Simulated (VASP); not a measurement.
# Na3YbGeSe (P4mm) in VASP: single point with PBE

Aim: the single point of Na3YbGeSe with PBE.

Everything below comes from runs of VASP 6.6.1. Logs are shortened: lines on timing, memory, paths and dates and some standing lists are left out, and cuts for length are marked.

### 1 The cell of the first run

It takes space group P4mm (No. 99, tetragonal). The conventional cell has a = 4.041 Å, b = 4.041 Å, c = 10.968 Å, α = 90.00°, β = 90.00°, γ = 90.00°. Within 3.9 Å of Na (site symmetry 4mm) lie 1 Ge at 2.96 Å and 4 Na at 3.60 Å. Within 3.8 Å of Na (site symmetry 2mm) lie 6 Na at 2.86 to 3.60 Å and 2 Se at 3.07 Å. Within 4.1 Å of Yb (site symmetry 4mm) lie 4 Ge at 3.14 Å and 4 Se at 3.19 Å and 4 Yb at 4.04 Å. Within 3.6 Å of Ge (site symmetry 4mm) lie 1 Se at 2.72 Å and 1 Na at 2.96 Å and 4 Yb at 3.14 Å. Within 3.6 Å of Se (site symmetry 4mm) lie 1 Ge at 2.72 Å and 4 Na at 3.07 Å and 4 Yb at 3.19 Å.

### 2 Single point, PBE, collinear spin, ferromagnetic start

Contents of INCAR:

```
ALGO = Normal ; EDIFF = 1E-6
ENCUT = 520 ; GGA = PE
ISIF = 2 ; ISMEAR = 0
ISPIN = 2 ; LASPH = True
LCHARG = True ; LELF = True
LMAXMIX = 6 ; LORBIT = 11
LREAL = False ; LVHAR = True
LWAVE = False ; MAGMOM = 0 0 0 1 0 0
NBANDS = 46 ; NELM = 150
PREC = Accurate ; SIGMA = 0.15
```

Contents of KPOINTS:

```
k-points
0
Gamma
  3 3 2
```

Contents of POSCAR:

```
Na3YbGeSe
1.0
    4.0413317263      0.0000000000      0.0000000000
    0.0000000000      4.0413317263      0.0000000000
    0.0000000000      0.0000000000     10.9675545404
Na Yb Ge Se
3 1 1 1
Direct
    0.0000000000      0.0000000000      0.4126843635
    0.5000000000      0.0000000000      0.6847650874
    0.0000000000      0.5000000000      0.6847650874
    0.5000000000      0.5000000000      1.0242197679
    0.0000000000      0.0000000000      0.1432223108
    0.0000000000      0.0000000000      0.8950954930
```

Potentials or basis: VASP PAW PBE potentials, release 64 (Na_pv, Yb, Ge_d, Se).

Started as:

```
$ cat potpaw_PBE.64/Na_pv/POTCAR potpaw_PBE.64/Yb/POTCAR potpaw_PBE.64/Ge_d/POTCAR potpaw_PBE.64/Se/POTCAR > POTCAR
$ mpirun -np 1 vasp_std > vasp.out
```

OUTCAR:

```text
EDIFF = 1E-6
   ENCUT = 520
   GGA = PE
   ISIF = 2
   ISMEAR = 0
   ISPIN = 2
   LASPH = True
   LORBIT = 11
   LREAL = False
   NELM = 150
   PREC = Accurate

 ion  position               nearest neighbor table
   1  0.000  0.000  0.413-
   2  0.500  0.000  0.685-
   3  0.000  0.500  0.685-
   4  0.500  0.500  0.024-   5 3.14   5 3.14   5 3.14   5 3.14   6 3.19   6 3.19   6 3.19   6 3.19

   5  0.000  0.000  0.143-   6 2.72   4 3.14   4 3.14   4 3.14   4 3.14
   6  0.000  0.000  0.895-   5 2.72   4 3.19   4 3.19   4 3.19   4 3.19

  LATTYP: Found a simple tetragonal cell.
 ALAT       =     4.0413317263
 C/A-ratio  =     2.7138466434

  Lattice vectors:

 A1 = (   4.0413317263,   0.0000000000,   0.0000000000)
 A2 = (   0.0000000000,   4.0413317263,   0.0000000000)
 A3 = (   0.0000000000,   0.0000000000,  10.9675545404)

Analysis of symmetry for initial positions (statically):
=====================================================================
 Subroutine PRICEL returns:
 Original cell was already a primitive cell.

 Routine SETGRP: Setting up the symmetry group for a
 simple tetragonal supercell.

 Subroutine GETGRP returns: Found  8 space group operations
 (whereof  8 operations were pure point group operations)
 out of a pool of 16 trial point group operations.

The static configuration has the point symmetry C_4v.

Analysis of symmetry for dynamics (positions and initial velocities):
=====================================================================
 Subroutine PRICEL returns:
 Original cell was already a primitive cell.

 Routine SETGRP: Setting up the symmetry group for a
 simple tetragonal supercell.

 Subroutine GETGRP returns: Found  8 space group operations
 (whereof  8 operations were pure point group operations)
 out of a pool of 16 trial point group operations.

The dynamic configuration has the point symmetry C_4v.

Analysis of structural, dynamic, and magnetic symmetry:
=====================================================================
 Subroutine PRICEL returns:
 Original cell was already a primitive cell.

 Routine SETGRP: Setting up the symmetry group for a
 simple tetragonal supercell.

 Subroutine GETGRP returns: Found  8 space group operations
 (whereof  8 operations were pure point group operations)
 out of a pool of 16 trial point group operations.

The overall configuration has the point symmetry C_4v.

 Subroutine INISYM returns: Found  8 space group operations
 (whereof  8 operations are pure point group operations),
 and found     1 'primitive' translations

----------------------------------------------------------------------------------------

                                     Primitive cell

  volume of cell :     179.1261

  direct lattice vectors                    reciprocal lattice vectors
     4.041331726  0.000000000  0.000000000     0.247443186  0.000000000  0.000000000
     0.000000000  4.041331726  0.000000000     0.000000000  0.247443186  0.000000000
     0.000000000  0.000000000 10.967554540     0.000000000  0.000000000  0.091178028

  length of vectors
     4.041331726  4.041331726 10.967554540     0.247443186  0.247443186  0.091178028

  position of ions in fractional coordinates (direct lattice)
     0.000000000  0.000000000  0.412684363
     0.500000000  0.000000000  0.684765087
     0.000000000  0.500000000  0.684765087
     0.500000000  0.500000000  0.024219768
     0.000000000  0.000000000  0.143222311
     0.000000000  0.000000000  0.895095493

  ion indices of the primitive-cell ions
   primitive index   ion index
                 1           1
                 2           2
                 3           3
                 4           4
                 5           5
                 6           6

----------------------------------------------------------------------------------------

 KPOINTS: k-points

Automatic generation of k-mesh.
 Grid dimensions read from file:
 generate k-points for:    3    3    2

 Generating k-lattice:

  Cartesian coordinates                     Fractional coordinates (reciprocal lattice)
     0.082481062  0.000000000  0.000000000     0.333333333  0.000000000  0.000000000
     0.000000000  0.082481062  0.000000000     0.000000000  0.333333333  0.000000000
     0.000000000  0.000000000  0.045589014     0.000000000  0.000000000  0.500000000

  Length of vectors
     0.082481062  0.082481062  0.045589014

  Shift w.r.t. Gamma in fractional coordinates (k-lattice)
     0.000000000  0.000000000  0.000000000

 Subroutine IBZKPT returns following result:
 ===========================================

 Found      6 irreducible k-points:

 Following reciprocal coordinates:
            Coordinates               Weight
  0.000000  0.000000  0.000000      1.000000
  0.333333  0.000000  0.000000      4.000000
  0.333333  0.333333  0.000000      4.000000
  0.000000  0.000000  0.500000      1.000000
  0.333333  0.000000  0.500000      4.000000
  0.333333  0.333333  0.500000      4.000000
   k-points           NKPTS =      6   k-points in BZ     NKDIM =      6   number of bands    NBANDS=     46
   number of dos      NEDOS =    301   number of ions     NIONS =      6
   total plane-waves  NPLWV =  75600
   dimension x,y,z NGX =    30 NGY =   30 NGZ =   84
   dimension x,y,z NGXF=    60 NGYF=   60 NGZF=  168
   ions per type =               3   1   1   1
   NGX,Y,Z   is equivalent  to a cutoff of  12.34, 12.34, 12.73 a.u.
   NGXF,Y,Z  is equivalent  to a cutoff of  24.68, 24.68, 25.47 a.u.
 SYSTEM =  unknown system
   PREC   = accura    normal or accurate (medium, high low for compatibility)
   ISTART =      0    job   : 0-new  1-cont  2-samecut
   ICHARG =      2    charge: 1-file 2-atom 10-const
   ISPIN  =      2    spin polarized calculation?
   LNONCOLLINEAR =      F non collinear calculations
   LSORBIT =      F    spin-orbit coupling
   LASPH  =      T    aspherical Exc in radial PAW
   ENCUT  =  520.0 eV  38.22 Ry    6.18 a.u.   7.51  7.51 20.39*2*pi/ulx,y,z
   NELM   =    150;   NELMIN=  2; NELMDL= -5     # of ELM steps
   EDIFF  = 0.1E-05   stopping-criterion for ELM
   LREAL  =      F    real-space projection
   EDIFFG = 0.1E-04   stopping-criterion for IOM
   NSW    =      0    number of steps for IOM
   IBRION =     -1    ionic relax: 0-MD 1-quasi-New 2-CG
   NFREE  =      0    steps in history (QN), initial steepest desc. (CG)
   ISIF   =      2    stress and relaxation
   ISYM   =      2    0-nonsym 1-usesym 2-fastsym
   POTIM  = 0.5000    time-step for ionic-motion
   TEBEG  =    0.0;   TEEND  =   0.0 temperature during run
   PSTRESS=    0.0 pullay stress
   NELECT =      65.0000    total number of electrons
   NUPDOWN=      -1.0000    fix difference up-down
   EMIN   =  10.00;   EMAX   =-10.00  energy-range for DOS
   EFERMI =   0.00;   METHOD = LEGACY
   ISMEAR =     0;   SIGMA  =   0.15  broadening in eV -4-tet -1-fermi 0-gaus
   EFERMI_NEDOS =   21; number of points for ismear=-14 and -15
   IALGO  =     38    algorithm
   IMIX   =      4    mixing-type and parameters
     AMIX     =   0.40;   BMIX     =  1.00
     AMIX_MAG =   1.60;   BMIX_MAG =  1.00
  volume/ion in A,a.u.               =      29.85       201.47
  Fermi-wavevector in a.u.,A,eV,Ry     =   1.167687  2.206608 18.551439  1.363492
  Thomas-Fermi vector in A             =   2.304184
   LORBIT       =     11    0 simple, 1 ext, 2 COOP (PROOUT), +10 PAW based schemes
   GGA     = PE    functional components
   LHFCALC =     F    Hartree Fock is set to
   AEXX    =    0.0000 exact exchange contribution
   IVDW    =     0    specifies the selected vdW correction
   LEPSILON=     F    determine dielectric tensor
   LRPA    =     F    only Hartree local field effects (RPA)
 spin polarized calculation
 Gauss-broadening in eV      SIGMA  =   0.15
  energy-cutoff  :      520.00
  volume of cell :      179.13
 maximum number of plane-waves:      4849
 NGX is ok and might be reduce to    30
   NGX = 15   NGY = 15   NGZ = 41

 number of electron      64.9999961 magnetization       0.0012307

 number of electron      64.9999961 magnetization      -0.0041136

 Free energy of the ion-electron system (eV)
  ---------------------------------------------------
  ext. energy  EPLUGINS =         0.00000000
  ---------------------------------------------------
  free energy    TOTEN  =       -17.63264831 eV

  energy without entropy =      -17.60901369  energy(sigma->0) =      -17.62083100

 E-fermi :   1.9670     XC(G=0):  -8.0230

 val. band max:        1.9618093738   @ k =   0.3333   0.0000   0.0000
 cond. band min:       2.1823974448   @ k =   0.0000   0.0000   0.5000
 fundamental gap:      0.2205880709
 Fermi energy:         1.9669699909

 spin component 1

 k-point     1 :       0.0000    0.0000    0.0000
  band No.  band energies     occupation
      1     -49.8250      1.00000
      2     -23.3954      1.00000
      3     -23.3954      1.00000
      4     -23.2480      1.00000
      5     -23.1989      1.00000
      6     -23.1989      1.00000
[... 36 lines left out ...]
     43       7.3606      0.00000
     44       7.6160      0.00000

 k-point     2 :       0.3333    0.0000    0.0000
  band No.  band energies     occupation
      1     -49.8238      1.00000
      2     -23.3553      1.00000
      3     -23.3475      1.00000
      4     -23.2552      1.00000
      5     -23.2469      1.00000
      6     -23.2323      1.00000
[... 180 lines left out ...]
 k-point     6 :       0.3333    0.3333    0.5000
  band No.  band energies     occupation
      1     -49.8226      1.00000
      2     -23.4257      1.00000
      3     -23.3726      1.00000
      4     -23.2368      1.00000
      5     -23.2240      1.00000
      6     -23.2092      1.00000
[... 36 lines left out ...]
     43       7.0158      0.00000
     44       7.3550      0.00000
 Fermi energy:         1.9669699909

 spin component 2

 k-point     1 :       0.0000    0.0000    0.0000
  band No.  band energies     occupation
      1     -49.8265      1.00000
      2     -23.3954      1.00000
      3     -23.3954      1.00000
      4     -23.2480      1.00000
      5     -23.1989      1.00000
      6     -23.1989      1.00000
[... 36 lines left out ...]
     43       7.3606      0.00000
     44       7.6158      0.00000

 k-point     2 :       0.3333    0.0000    0.0000
  band No.  band energies     occupation
      1     -49.8253      1.00000
      2     -23.3553      1.00000
      3     -23.3475      1.00000
      4     -23.2552      1.00000
      5     -23.2469      1.00000
      6     -23.2323      1.00000
[... 180 lines left out ...]
 k-point     6 :       0.3333    0.3333    0.5000
  band No.  band energies     occupation
      1     -49.8241      1.00000
      2     -23.4257      1.00000
      3     -23.3727      1.00000
      4     -23.2368      1.00000
      5     -23.2240      1.00000
      6     -23.2091      1.00000
[... 36 lines left out ...]
     43       7.0157      0.00000
     44       7.3546      0.00000
 [bands above 44 left out]

------------------------ aborting loop because EDIFF is reached ----------------------------------------

  FORCE on cell =-STRESS in cart. coord.  units (eV):
  Direction    XX          YY          ZZ          XY          YZ          ZX
  --------------------------------------------------------------------------------------
  -------------------------------------------------------------------------------------
  Total       -0.0498120     -0.0498120     -0.0441456      0.0000000      0.0000000      0.0000000
  in kB       -0.4455388     -0.4455388     -0.3948563      0.0000000      0.0000000      0.0000000
  external PRESSURE =      -0.4286447 kB  Pullay stress =       0.0000000 kB

 VOLUME and BASIS-vectors are now :
 -----------------------------------------------------------------------------
  energy-cutoff  :      520.00
  volume of cell :      179.13
      direct lattice vectors                 reciprocal lattice vectors
     4.041331726  0.000000000  0.000000000     0.247443186  0.000000000  0.000000000
     0.000000000  4.041331726  0.000000000     0.000000000  0.247443186  0.000000000
     0.000000000  0.000000000 10.967554540     0.000000000  0.000000000  0.091178028

 POSITION                                       TOTAL-FORCE (eV/Angst)
 -----------------------------------------------------------------------------------
      0.00000      0.00000      4.52614        -0.000000      0.000000     -0.014921
      2.02067      0.00000      7.51020        -0.000000      0.000000     -0.000405
      0.00000      2.02067      7.51020        -0.000000      0.000000     -0.000405
      2.02067      2.02067      0.26563        -0.000000      0.000000      0.012734
      0.00000      0.00000      1.57080         0.000000      0.000000     -0.063313
      0.00000      0.00000      9.81701        -0.000000      0.000000      0.066311
 -----------------------------------------------------------------------------------
    total drift:                                0.000000     -0.000000     -0.000456

  FREE ENERGIE OF THE ION-ELECTRON SYSTEM (eV)
  ---------------------------------------------------
  free  energy   TOTEN  =       -17.6326483053 eV

  energy  without entropy=      -17.6090136911  energy(sigma->0) =      -17.62083100

 total charge

# of ion       s       p       d       f       tot
--------------------------------------------------
    1        0.086   5.962   0.000   0.000   6.048
    2        0.122   5.981   0.000   0.000   6.103
    3        0.122   5.981   0.000   0.000   6.103
    4        2.119   6.006   0.285  13.641  22.051
    5        1.231   0.997   9.975   0.000  12.202
    6        1.456   2.360   0.021   0.000   3.837
--------------------------------------------------
tot          5.137  27.287  10.280  13.641  56.345

 magnetization (x)

# of ion       s       p       d       f       tot
--------------------------------------------------
    1       -0.000  -0.000   0.000   0.000  -0.000
    2       -0.000   0.000   0.000   0.000  -0.000
    3       -0.000   0.000   0.000   0.000  -0.000
    4       -0.000   0.000   0.000  -0.001  -0.001
    5       -0.000  -0.000  -0.000   0.000  -0.000
    6       -0.000  -0.000  -0.000   0.000  -0.000
--------------------------------------------------
tot         -0.000  -0.000   0.000  -0.001  -0.002
```

Wall time 7.8 min (1 thread of Intel Xeon 6975P-C (Granite Rapids), shared host); peak memory 0.4 GiB.

Results:

| Property | Result |
| --- | --- |
| Free energy | -17.6326 eV |
| Pressure | 0.0 GPa |
| Largest force | 0.066 eV/Å |
| Net moment | 0.00 μB per cell |
| Valence electrons inside the program's atomic spheres | Na 6.05, 6.10; Yb 22.05; Ge 12.20; Se 3.84 |

Forces in eV/Å, atoms in the order of the input:
```
Na   0.000  0.000 -0.015
Na   0.000  0.000  0.000
Na   0.000  0.000  0.000
Yb   0.000  0.000  0.013
Ge   0.000  0.000 -0.063
Se   0.000  0.000  0.066
```

Caveat: the k points lie up to 0.52 Å⁻¹ apart; spin-orbit coupling is left out, which moves the levels of the heavy elements; without U or exact exchange the f levels are misplaced, which can close gaps and shift moments and volumes. With open d or f shells a metallic result of PBE can be an artefact of self-interaction; +U or a hybrid may open a gap.
